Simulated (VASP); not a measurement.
# Ge4P (P4/mmm) in VASP: further runs, part 2 of 2

VASP 6.6.1. The steps go on from the part before.

## Step 4: Relaxation of cell and atoms, PBE

Input file INCAR:

```
SYSTEM = Ge4P
  ALGO = Normal
  EDIFF = 1E-7
  EDIFFG = -0.04
  ENCUT = 600
  GGA = PE
  IBRION = 2
  ISIF = 3
  ISMEAR = 0
  LASPH = .TRUE.
  LCHARG = .FALSE.
  LREAL = .FALSE.
  LWAVE = .FALSE.
  NELM = 80
  NSW = 90
  PREC = Accurate
  SIGMA = 0.1
```

Input file KPOINTS:

```
k-points
0
G
  6 6 2
  0 0 0
```

Input file POSCAR:

```
Ge4P
1.0
    3.5119664500      0.0000000000      0.0000000000
    0.0000000000      3.5119664500      0.0000000000
    0.0000000000      0.0000000000      7.8195524700
Ge P
4 1
Direct
    0.5000000000      0.5000000000      0.2666985300
    0.5000000000      0.5000000000      0.7333014700
    0.0000000000      0.0000000000      0.1500967200
    0.0000000000      0.0000000000      0.8499032800
    0.0000000000      0.0000000000      0.5000000000
```

Launch:

```console
> cat potpaw_PBE.64/Ge_d/POTCAR potpaw_PBE.64/P/POTCAR > POTCAR
> mpirun -np 1 vasp_std > vasp.out
```

It took 12 min on 1 thread of Intel Xeon 8481C, shared host; peak memory 0.26 GiB.

Results (log left out):

```
Free energy                           : -21.4496 eV
Relaxed volume                        : 21.01 Å³/atom
Relaxed cell                          : a = 3.594 Å, b = 3.594 Å, c = 8.134 Å, α = 90.00°, β = 90.00°, γ = 90.00°
Space group after relaxing (to 0.1 Å) : P4/mmm (No. 123)
Energy gained by relaxing             : 125.4 meV/atom
Ionic steps                           : 13
Pressure after relaxing               : -0.1 GPa
Largest force after relaxing          : 0.039 eV/Å
Band gap on the k mesh                : zero (an odd number of electrons rules out a gap without spin polarisation)
```

Forces on the atoms (eV/Å):
```
Ge   0.000  0.000 -0.008
Ge   0.000  0.000  0.008
Ge   0.000  0.000 -0.039
Ge   0.000  0.000  0.039
P    0.000  0.000  0.000
```

Stress tensor (GPa, compression positive):
```
-0.19  0.00  0.00
 0.00 -0.19  0.00
 0.00  0.00  0.02
```

Step by step:
```tsv
step	energy change (eV)	largest force (eV/Å)	pressure (GPa)	volume (Å³)
1	0.0000	1.4520	3.98	96.45
2	-0.2555	0.8992	-0.85	103.22
3	-0.2560	0.9020	-0.63	102.82
4	-0.3527	0.7815	-0.84	102.90
5	-0.4961	0.4172	-0.75	103.12
6	-0.5103	0.3587	-0.54	103.17
7	-0.5197	0.3045	0.35	103.25
8	-0.6080	0.2543	-0.11	104.48
9	-0.6142	0.0685	-0.25	105.45
10	-0.6210	0.1478	-0.23	105.03
11	-0.6216	0.1958	0.31	104.59
12	-0.6257	0.0653	0.06	104.79
13	-0.6269	0.0390	-0.12	105.04
```

Final structure:
```
CELL_PARAMETERS angstrom
3.59352 0.00000 0.00000
0.00000 3.59352 0.00000
0.00000 0.00000 8.13390
ATOMIC_POSITIONS crystal
Ge 0.50000 0.50000 0.33357
Ge 0.50000 0.50000 0.66643
Ge 0.00000 0.00000 0.17492
Ge 0.00000 0.00000 0.82508
P 0.00000 0.00000 0.50000
```

Levels at points of the mesh, in eV from the Fermi level:
```csv
k point,band 28,band 29,band 30,band 31,band 32,band 33
"(0.00, 0.00, 0.00)",-2.13,-1.33,0.20,0.20,1.87,1.87
"(0.50, 0.00, 0.00)",-1.07,-0.40,0.61,0.78,1.20,1.94
"(0.50, 0.50, 0.00)",-3.54,-3.54,-1.54,-1.54,-1.32,-0.82
"(0.00, 0.00, 0.50)",-1.46,-0.14,-0.14,1.16,1.70,2.58
"(0.50, 0.00, 0.50)",-1.06,-0.36,1.21,1.27,1.35,2.19
"(0.50, 0.50, 0.50)",-3.91,-3.91,-3.15,-1.07,-0.64,-0.64
```

Caveat: the k points lie up to 0.39 Å⁻¹ apart in the final cell, too coarse for converged energies and pressures of a metal; an odd number of electrons without spin polarisation forces a metal; a magnetic or distorted state may lie lower.

## Step 5: Single point, PBE

This run uses another cell than the first one, of 20.37 Å³/atom.

Input file INCAR:

```
PREC = Accurate
ENCUT = 520
EDIFF = 1E-6
ISMEAR = 0
SIGMA = 0.1
LREAL = F
LASPH = T
NELM = 80
ALGO = Normal
ISIF = 2
LWAVE = F
LCHARG = T
GGA = PE
LELF = T
LVHAR = T
NBANDS = 38
```

Input file KPOINTS:

```
Automatic mesh
0
Gamma
  10 10 6
```

Input file POSCAR:

```
Ge4P
1.0
    3.5465596762      0.0000000000      0.0000000000
    0.0000000000      3.5465596762      0.0000000000
    0.0000000000      0.0000000000      8.0991237235
Ge P
4 1
Direct
    0.5000000000      0.5000000000      0.3262210432
    0.5000000000      0.5000000000      0.6737789568
    0.0000000000      0.0000000000      0.1675446140
    0.0000000000      0.0000000000      0.8324553860
    0.0000000000      0.0000000000      0.5000000000
```

Potentials or basis: VASP PAW PBE potentials, release 64 (Ge_d, P).

Launch:

```console
> cat potpaw_PBE.64/Ge_d/POTCAR potpaw_PBE.64/P/POTCAR > POTCAR
> mpirun -np 1 vasp_std > vasp.out
```

OUTCAR:

```text
PREC = Accurate
   ENCUT = 520
   EDIFF = 1E-6
   ISMEAR = 0
   LREAL = F
   LASPH = T
   NELM = 80
   ISIF = 2
   GGA = PE

 ion  position               nearest neighbor table
   1  0.500  0.500  0.326-   2 2.81   3 2.82   3 2.82   3 2.82   3 2.82   5 2.88   5 2.88   5 2.88
                             5 2.88
   2  0.500  0.500  0.674-   1 2.81   4 2.82   4 2.82   4 2.82   4 2.82   5 2.88   5 2.88   5 2.88
                             5 2.88
   3  0.000  0.000  0.168-   5 2.69   4 2.71   1 2.82   1 2.82   1 2.82   1 2.82
[... 1193 lines left out ...]
  -------------------------------------------------------------------------------------
  Total        0.0496043      0.0496043      0.0594910      0.0000000      0.0000000      0.0000000
  in kB        0.7801481      0.7801481      0.9356415      0.0000000      0.0000000      0.0000000
  external PRESSURE =       0.8319792 kB  Pullay stress =       0.0000000 kB

 VOLUME and BASIS-vectors are now :
 -----------------------------------------------------------------------------
  energy-cutoff  :      520.00
  volume of cell :      101.87
      direct lattice vectors                 reciprocal lattice vectors
     3.546559676  0.000000000  0.000000000     0.281963393  0.000000000  0.000000000
     0.000000000  3.546559676  0.000000000     0.000000000  0.281963393  0.000000000
     0.000000000  0.000000000  8.099123723     0.000000000  0.000000000  0.123470147

 POSITION                                       TOTAL-FORCE (eV/Angst)
 -----------------------------------------------------------------------------------
      1.77328      1.77328      2.64210        -0.000000      0.000000      0.002334
      1.77328      1.77328      5.45702         0.000000     -0.000000     -0.002334
      0.00000      0.00000      1.35696         0.000000      0.000000      0.003397
      0.00000      0.00000      6.74216         0.000000      0.000000     -0.003397
      0.00000      0.00000      4.04956         0.000000      0.000000      0.000000
 -----------------------------------------------------------------------------------
    total drift:                                0.000000      0.000000      0.000000

  FREE ENERGIE OF THE ION-ELECTRON SYSTEM (eV)
  ---------------------------------------------------
  free  energy   TOTEN  =       -21.3533609973 eV

  energy  without entropy=      -21.3439336833  energy(sigma->0) =      -21.34864734
```

Run time: 5.1 min. Hardware: 1 thread of Intel Xeon 8481C, shared host; peak memory 0.38 GiB.

What came out:

```
Free energy            : -21.3534 eV
Pressure               : 0.1 GPa
Largest force          : 0.003 eV/Å
Band gap on the k mesh : zero (an odd number of electrons rules out a gap without spin polarisation)
```

Forces in eV/Å, atoms in the order of the input:
```
Ge   0.000  0.000  0.002
Ge   0.000  0.000 -0.002
Ge   0.000  0.000  0.003
Ge   0.000  0.000 -0.003
P    0.000  0.000  0.000
```

Levels at points of the mesh, in eV from the Fermi level:
| k point | band 28 | band 29 | band 30 | band 31 | band 32 | band 33 |
| --- | --- | --- | --- | --- | --- | --- |
| (0.00, 0.00, 0.00) | -2.26 | -1.31 | 0.10 | 0.10 | 1.60 | 1.60 |
| (0.50, 0.00, 0.00) | -1.56 | -0.43 | 0.27 | 0.66 | 1.32 | 2.13 |
| (0.50, 0.50, 0.00) | -3.80 | -3.80 | -1.94 | -1.94 | -1.46 | -0.89 |
| (0.00, 0.00, 0.50) | -1.40 | -0.30 | -0.30 | 1.16 | 1.35 | 2.42 |
| (0.50, 0.00, 0.50) | -1.52 | -0.38 | 1.34 | 1.41 | 1.44 | 2.09 |
| (0.50, 0.50, 0.50) | -4.23 | -4.23 | -3.45 | -1.17 | -0.94 | -0.94 |

Caveat: an odd number of electrons without spin polarisation forces a metal; a magnetic or distorted state may lie lower.

## Step 6: Summary

| task | cell | k mesh | cutoff (eV) | gap on the mesh (eV) | pressure (GPa) | largest force (eV/Å) |
| --- | --- | --- | --- | --- | --- | --- |
| single point | a = 3.512, b = 3.512, c = 7.820 Å, 5 atoms, atomic positions A | 6 × 6 × 2 | 520 | none | 4.1 | 1.45 |
| single point | a = 3.503, b = 3.503, c = 8.231 Å, 5 atoms, atomic positions B | 6 × 6 × 2 | 520 | none | 0.1 | 0.01 |
| relaxation of cell and atoms | relaxed from a = 3.512, b = 3.512, c = 7.820 Å, 5 atoms, atomic positions A | 6 × 6 × 2 | 600 | none | -0.1 | 0.04 |
| single point | a = 3.547, b = 3.547, c = 8.099 Å, 5 atoms, atomic positions C | 10 × 10 × 6 | 520 | none | 0.1 | - |

Alike in all rows: level PBE; potentials or basis VASP PAW PBE potentials, release 64 (Ge_d, P); no spin polarisation; smearing gaussian 0.1 eV.

Caveats: some runs use coarse meshes; an odd number of electrons without spin polarisation forces a metal; a magnetic or distorted state may lie lower.

Total energies depend on the potentials used, so only differences within one code and one set of settings carry meaning.
